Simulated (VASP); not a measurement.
# SiO2 (P6_3/mmc) in VASP: notebook, part 2 of 2

VASP 6.6.1. Earlier steps stand in the parts before.

## Step 3: Single point, PBE (15.22 Å³/atom)

INCAR reads:

```
SYSTEM = SiO2
PREC = Accurate
ENCUT = 520
EDIFF = 1E-6
ISMEAR = 0
SIGMA = 0.02
LREAL = .False.
LASPH = .True.
NELM = 60
ALGO = Normal
ISIF = 2
LWAVE = .False.
LCHARG = .True.
GGA = PE
LELF = .True.
LVHAR = .True.
NBANDS = 44
```

KPOINTS reads:

```
regular mesh
0
Gamma
  6 6 4
  0 0 0
```

POSCAR reads:

```
SiO2
1.0
    5.0559379537      0.0000000000      0.0000000000
   -2.5279689769      4.3785707079      0.0000000000
    0.0000000000      0.0000000000      8.2524754272
Si O
4 8
Direct
    0.3333333333      0.6666666667      0.0624424152
    0.6666666667      0.3333333333      0.5624424152
    0.3333333333      0.6666666667      0.4375575848
    0.6666666667      0.3333333333      0.9375575848
    0.3333333333      0.6666666667      0.2500000000
    0.6666666667      0.3333333333      0.7500000000
    0.5000000000      0.0000000000      0.0000000000
    0.5000000000      0.5000000000      0.5000000000
    0.0000000000      0.5000000000      0.0000000000
    0.5000000000      0.0000000000      0.5000000000
    0.5000000000      0.5000000000      0.0000000000
    0.0000000000      0.5000000000      0.5000000000
```

Potentials or basis: VASP PAW PBE potentials, release 64 (Si, O).

Run with:

```bash
$ cat potpaw_PBE.64/Si/POTCAR potpaw_PBE.64/O/POTCAR > POTCAR
$ mpirun -np 1 vasp_std > vasp.out
```

Run time: 1.8 min. Hardware: 1 thread of Intel Xeon Platinum 8488C (Sapphire Rapids), shared host; peak memory 0.36 GiB.

The run converged. Its results:

```yaml
Free_energy: -93.1378 eV
Pressure: 24.0 GPa
Largest_force: 0.004 eV/Å
Band_gap_on_the_k_mesh: 5.66 eV
```

Forces on the atoms (eV/Å):
```
Si   0.000  0.000 -0.004
Si   0.000  0.000 -0.004
Si   0.000  0.000  0.004
Si   0.000  0.000  0.004
O    0.000  0.000  0.000
O    0.000  0.000  0.000
O    0.000  0.000  0.000
O    0.000  0.000  0.000
O    0.000  0.000  0.000
O    0.000  0.000  0.000
O    0.000  0.000  0.000
O    0.000  0.000  0.000
```

Levels at points of the mesh, in eV from the valence-band top:
```csv
k point,band 29,band 30,band 31,band 32,band 33,band 34,band 35,band 36
"(0.00, 0.00, 0.00)",-0.03,-0.03,-0.01,0.00,5.66,8.23,8.39,8.70
"(0.50, 0.00, 0.00)",-1.16,-0.98,-0.76,-0.02,7.94,8.22,8.67,9.76
"(0.00, 0.00, 0.50)",-0.55,-0.55,0.00,0.00,6.45,6.45,9.14,9.14
"(0.50, 0.00, 0.50)",-0.95,-0.95,-0.41,-0.41,8.23,8.23,8.77,8.77
```

Caveat: the cell stands under pressure.

## Step 4: Single point, PBE (15.74 Å³/atom)

This run uses another cell than the first one, of 15.74 Å³/atom.

INCAR reads:

```
PREC     = Accurate       # precision mode
ENCUT    = 520            # plane-wave cutoff, eV
EDIFF    = 1E-7           # SCF threshold, eV
ISMEAR   = 0              # smearing method
SIGMA    = 0.02           # smearing width, eV
LREAL    = F              # projectors in reciprocal space
LASPH    = T              # aspherical terms in the spheres
NELM     = 100            # most SCF steps
ALGO     = Normal         # electronic algorithm
ISIF     = 2              # what is computed and relaxed
LWAVE    = F              # write WAVECAR
LCHARG   = F              # write CHGCAR
GGA      = PE             # functional
NBANDS   = 44             # bands
```

KPOINTS reads:

```
Automatic mesh
0
Gamma
  6 6 4
```

POSCAR: that of step 3 with these lines changed.

```diff
@@ -2,5 +2,5 @@
 1.0
-    5.0559379537      0.0000000000      0.0000000000
-   -2.5279689769      4.3785707079      0.0000000000
-    0.0000000000      0.0000000000      8.2524754272
+    5.1127510006      0.0000000000      0.0000000000
+   -2.5563755003      4.4277722498      0.0000000000
+    0.0000000000      0.0000000000      8.3452076319
 Si O
```

Run with:

```bash
$ cat potpaw_PBE.64/Si/POTCAR potpaw_PBE.64/O/POTCAR > POTCAR
$ mpirun -np 1 vasp_std > vasp.out
```

Wall time 1.9 min (1 thread of Intel Xeon Platinum 8488C (Sapphire Rapids), shared host); peak memory 0.35 GiB.

The run converged. Its results:

```
Free energy            : -93.9296 eV
Pressure               : 16.6 GPa
Band gap on the k mesh : 5.62 eV
```

Forces in eV/Å, atoms in the order of the input:
```
Si   0.000  0.000 -0.003
Si   0.000  0.000 -0.003
Si   0.000  0.000  0.003
Si   0.000  0.000  0.003
O    0.000  0.000  0.000
O    0.000  0.000  0.000
O    0.000  0.000  0.000
O    0.000  0.000  0.000
O    0.000  0.000  0.000
O    0.000  0.000  0.000
O    0.000  0.000  0.000
O    0.000  0.000  0.000
```

Levels at points of the mesh, in eV from the valence-band top:
| k point | band 28 | band 29 | band 30 | band 31 | band 32 | band 33 | band 34 | band 35 | band 36 | band 37 |
| --- | --- | --- | --- | --- | --- | --- | --- | --- | --- | --- |
| (0.00, 0.00, 0.00) | -1.08 | -0.03 | -0.03 | -0.01 | 0.00 | 5.62 | 8.19 | 8.22 | 8.59 | 9.37 |
| (0.50, 0.00, 0.00) | -1.33 | -1.11 | -0.95 | -0.73 | -0.01 | 7.90 | 8.09 | 8.64 | 9.52 | 9.79 |
| (0.00, 0.00, 0.50) | -0.52 | -0.52 | -0.52 | 0.00 | 0.00 | 6.40 | 6.40 | 8.99 | 8.99 | 9.96 |
| (0.50, 0.00, 0.50) | -1.16 | -0.91 | -0.91 | -0.39 | -0.39 | 8.19 | 8.19 | 8.59 | 8.59 | 9.69 |

Caveat: the cell stands under pressure. A k mesh can miss the band edges.

## Step 5: Single point, PBE (16.26 Å³/atom)

This run uses another cell than the first one, of 16.26 Å³/atom.

INCAR reads:

```
PREC = Accurate
ENCUT = 520
EDIFF = 1E-6
ISMEAR = 0
SIGMA = 0.02
LREAL = F
LASPH = T
NELM = 60
ALGO = Normal
ISIF = 2
LWAVE = F
LCHARG = F
GGA = PE
NBANDS = 44
```

KPOINTS is that of step 4.

POSCAR: that of step 4 with these lines changed.

```diff
@@ -2,5 +2,5 @@
 1.0
-    5.1127510006      0.0000000000      0.0000000000
-   -2.5563755003      4.4277722498      0.0000000000
-    0.0000000000      0.0000000000      8.3452076319
+    5.1683287353      0.0000000000      0.0000000000
+   -2.5841643676      4.4759039799      0.0000000000
+    0.0000000000      0.0000000000      8.4359235177
 Si O
```

Run with:

```bash
$ cat potpaw_PBE.64/Si/POTCAR potpaw_PBE.64/O/POTCAR > POTCAR
$ mpirun -np 1 vasp_std > vasp.out
```

It took 1.8 min on 1 thread of Intel Xeon Platinum 8488C (Sapphire Rapids), shared host; peak memory 0.35 GiB.

The run converged. Its results:

```
Free energy            : -94.4545 eV
Pressure               : 10.2 GPa
Band gap on the k mesh : 5.56 eV
```

Levels at points of the mesh, in eV from the valence-band top:
| k point | band 28 | band 29 | band 30 | band 31 | band 32 | band 33 | band 34 | band 35 | band 36 | band 37 |
| --- | --- | --- | --- | --- | --- | --- | --- | --- | --- | --- |
| (0.00, 0.00, 0.00) | -1.04 | -0.03 | -0.03 | -0.01 | 0.00 | 5.56 | 8.00 | 8.15 | 8.47 | 9.16 |
| (0.50, 0.00, 0.00) | -1.27 | -1.07 | -0.91 | -0.70 | -0.01 | 7.85 | 7.93 | 8.61 | 9.26 | 9.69 |
| (0.00, 0.00, 0.50) | -0.50 | -0.50 | -0.50 | 0.00 | 0.00 | 6.33 | 6.33 | 8.82 | 8.82 | 9.75 |
| (0.50, 0.00, 0.50) | -1.11 | -0.87 | -0.87 | -0.37 | -0.37 | 8.13 | 8.13 | 8.40 | 8.40 | 9.55 |

Caveat: the cell stands under pressure. A k mesh can miss the band edges.

## Step 6: Single point, PBE (16.78 Å³/atom)

This run uses another cell than the first one, of 16.78 Å³/atom.

INCAR reads:

```
SYSTEM = SiO2
PREC = Accurate
ENCUT = 520
EDIFF = 1E-7
ISMEAR = 0
SIGMA = 0.02
LREAL = .FALSE.
LASPH = .TRUE.
NELM = 60
ALGO = Normal
ISIF = 2
LWAVE = .FALSE.
LCHARG = .FALSE.
GGA = PE
NBANDS = 44
```

KPOINTS reads:

```
regular mesh
0
G
  6 6 4
  0 0 0
```

POSCAR: that of step 5 with these lines changed.

```diff
@@ -2,5 +2,5 @@
 1.0
-    5.1683287353      0.0000000000      0.0000000000
-   -2.5841643676      4.4759039799      0.0000000000
-    0.0000000000      0.0000000000      8.4359235177
+    5.2227361939      0.0000000000      0.0000000000
+   -2.6113680969      4.5230222212      0.0000000000
+    0.0000000000      0.0000000000      8.5247292387
 Si O
```

Potentials or basis: VASP PAW PBE potentials, release 64 (Si, O).

Run with:

```bash
$ cat potpaw_PBE.64/Si/POTCAR potpaw_PBE.64/O/POTCAR > POTCAR
$ mpirun -np 1 vasp_std > vasp.out
```

Wall time 1.9 min (1 thread of Intel Xeon Platinum 8488C (Sapphire Rapids), shared host); peak memory 0.35 GiB.

Results (log left out):

* Free energy: -94.7494 eV
* Pressure: 4.7 GPa
* Band gap on the k mesh: 5.48 eV

Levels at points of the mesh, in eV from the valence-band top:
```csv
k point,band 29,band 30,band 31,band 32,band 33,band 34,band 35,band 36
"(0.00, 0.00, 0.00)",-0.02,-0.02,-0.01,0.00,5.48,7.75,8.11,8.35
"(0.50, 0.00, 0.00)",-1.03,-0.88,-0.67,-0.01,7.73,7.80,8.58,9.00
"(0.00, 0.00, 0.50)",-0.48,-0.48,0.00,0.00,6.24,6.24,8.62,8.62
"(0.50, 0.00, 0.50)",-0.83,-0.83,-0.36,-0.36,8.04,8.04,8.21,8.21
```

Caveat: the cell stands under pressure. A k mesh can miss the band edges.

## Step 7: Summary

```tsv
cell	k mesh	smearing	gap on the mesh (eV)	pressure (GPa)
a = 5.052, b = 5.052, c = 8.270 Å, angles 90.0, 90.0, 120.0°, 12 atoms, atomic positions A	6 × 6 × 2	gaussian 0.1 eV	5.67	23.8
a = 5.056, b = 5.056, c = 8.252 Å, angles 90.0, 90.0, 120.0°, 12 atoms, atomic positions B	6 × 6 × 4	gaussian 0.02 eV	5.66	24.0
a = 5.113, b = 5.113, c = 8.345 Å, angles 90.0, 90.0, 120.0°, 12 atoms, atomic positions B	6 × 6 × 4	gaussian 0.02 eV	5.62	16.6
a = 5.168, b = 5.168, c = 8.436 Å, angles 90.0, 90.0, 120.0°, 12 atoms, atomic positions B	6 × 6 × 4	gaussian 0.02 eV	5.56	10.2
a = 5.223, b = 5.223, c = 8.525 Å, angles 90.0, 90.0, 120.0°, 12 atoms, atomic positions B	6 × 6 × 4	gaussian 0.02 eV	5.48	4.7
```

Alike in all rows: task single point; level PBE; potentials or basis VASP PAW PBE potentials, release 64 (Si, O); no spin polarisation; cutoff (eV) 520.

Caveats: the cell stands under pressure.

Absolute energies hang on the potentials; compare differences alone.
